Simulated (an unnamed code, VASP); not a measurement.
**Si7IrC8: VASP beside the unnamed code**

File INCAR:

```
SYSTEM = Si7IrC8
ALGO = Normal
EDIFF = 1E-6
ENCUT = 520
GGA = PS
ISIF = 2
ISMEAR = 0
ISPIN = 2
LASPH = .True.
LCHARG = .False.
LMAXMIX = 4
LORBIT = 11
LREAL = Auto
LWAVE = .False.
MAGMOM = 5 0 0 0 0 0 0 0 0 0 0 0 0 0 0 0
NBANDS = 52
NELM = 150
PREC = Accurate
SIGMA = 0.05
```

The input KPOINTS:

```
k-points
0
Gamma
  3 3 3
  0 0 0
```

POSCAR

```
Si7IrC8
1.0
    0.0000000000      4.3580000000      4.3580000000
    4.3580000000      0.0000000000      4.3580000000
    4.3580000000      4.3580000000      0.0000000000
Ir Si C
1 7 8
Direct
    0.9995753453      0.0015029427      0.0002304330
    0.9972432117      0.9991281494      0.5026085574
    0.9972476670      0.5038336408      0.9979256001
    0.9972349040      0.5038520296      0.5026087530
    0.5019457938      0.9991231967      0.9979043920
    0.5019447786      0.9991399226      0.5026099872
    0.5019433348      0.5038529042      0.9979098237
    0.4995853849      0.5014797556      0.5002705410
    0.1307385745      0.1326082100      0.1314138806
    0.1307345834      0.1326487794      0.6067902540
    0.1307592649      0.6080510207      0.1314134385
    0.1252109670      0.6262714315      0.6250705193
    0.6061283077      0.1326557125      0.1313956722
    0.6243869961      0.1271006901      0.6250546378
    0.6243956051      0.6262689277      0.1258969545
    0.6243809936      0.6262861798      0.6250538731
```

Input for the unnamed code:

```yaml
crystal:
  lattice:
    - [0.0, 4.358, 4.358]
    - [4.358, 0.0, 4.358]
    - [4.358, 4.358, 0.0]
  atoms:
    - { symbol: Ir, position: [0.9995753453, 0.0015029427, 0.000230433], spin: 5.0 }
    - { symbol: Si, position: [0.9972432117, 0.9991281494, 0.5026085574] }
    - { symbol: Si, position: [0.997247667, 0.5038336408, 0.9979256001] }
    - { symbol: Si, position: [0.997234904, 0.5038520296, 0.502608753] }
    - { symbol: Si, position: [0.5019457938, 0.9991231967, 0.997904392] }
    - { symbol: Si, position: [0.5019447786, 0.9991399226, 0.5026099872] }
    - { symbol: Si, position: [0.5019433348, 0.5038529042, 0.9979098237] }
    - { symbol: Si, position: [0.4995853849, 0.5014797556, 0.500270541] }
    - { symbol: C, position: [0.1307385745, 0.13260821, 0.1314138806] }
    - { symbol: C, position: [0.1307345834, 0.1326487794, 0.606790254] }
    - { symbol: C, position: [0.1307592649, 0.6080510207, 0.1314134385] }
    - { symbol: C, position: [0.125210967, 0.6262714315, 0.6250705193] }
    - { symbol: C, position: [0.6061283077, 0.1326557125, 0.1313956722] }
    - { symbol: C, position: [0.6243869961, 0.1271006901, 0.6250546378] }
    - { symbol: C, position: [0.6243956051, 0.6262689277, 0.1258969545] }
    - { symbol: C, position: [0.6243809936, 0.6262861798, 0.6250538731] }
basis:
  ecutwfc: 420
  ecutrho_ratio: 4
kpoints:
  mp_grid: { grid: [3, 3, 3] }
hamiltonian:
  xc: pbesol
scf:
  occupations: { method: gaussian, width: 0.05 }
output:
  forces: true
  stress: true
  eigenvalues: true
  populations: true
  hubbard: { sites: [{ site: 0, l: d }] }
magnetization:
  spin_polarized: true
```

Alike in both runs: task single point; functional PBEsol; k mesh 3 × 3 × 3; occupations gaussian, width 0.05 eV; collinear spin.

|  | VASP | unnamed code |
| --- | --- | --- |
| version | VASP 6.6.1 | unnamed code |
| potentials or method | VASP PAW PBE potentials, release 64 (Ir, Si, C) | scalar-relativistic, plane waves, PAW |
| plane-wave cutoff (eV) | 520 | 420 |
| valence electrons in the cell | 69 | 77 |

```tsv
	VASP	unnamed code	unnamed code less VASP
gap on the k mesh at the Fermi level (eV)	none	none	-
pressure (GPa)	7.8	7.1	-0.65
rms of the force components (eV/Å)	0.005	0.037	+0.0315
net moment per atom (μB)	0.00	0.00	0.000
```

VASP's potentials were made for PBE, not for PBEsol. Atom by atom the forces differ by 0.040 eV/Å (rms over components). A gap of «none» marks a metal or a gap that the smearing closes. The functional is the same, so the differences come from potentials, cutoffs and numerics. VASP's potentials hold 69 valence electrons a cell and the unnamed code's 77, so a difference there can come from the potentials and not from the codes. The unnamed code's warnings: given moment on shells, near symmetry operation missed by atoms, seeded moment not kept.

The k mesh is coarse, so the values compare programs but aren't converged. Neither program's run includes spin-orbit coupling.

How long it took:

- unnamed code: 13 s of wall time on 4 threads of an Intel Xeon 6975P-C (Granite Rapids), started by `dft run input.yaml --threads 4 --pin off --max-ram 8192MiB --backend cpu --events-out ev --progress --plain --runs-dir out`.

Each run was timed once on a shared host, so it is rough. A run may also have computed things that aren't shown. The unnamed code was a development build.
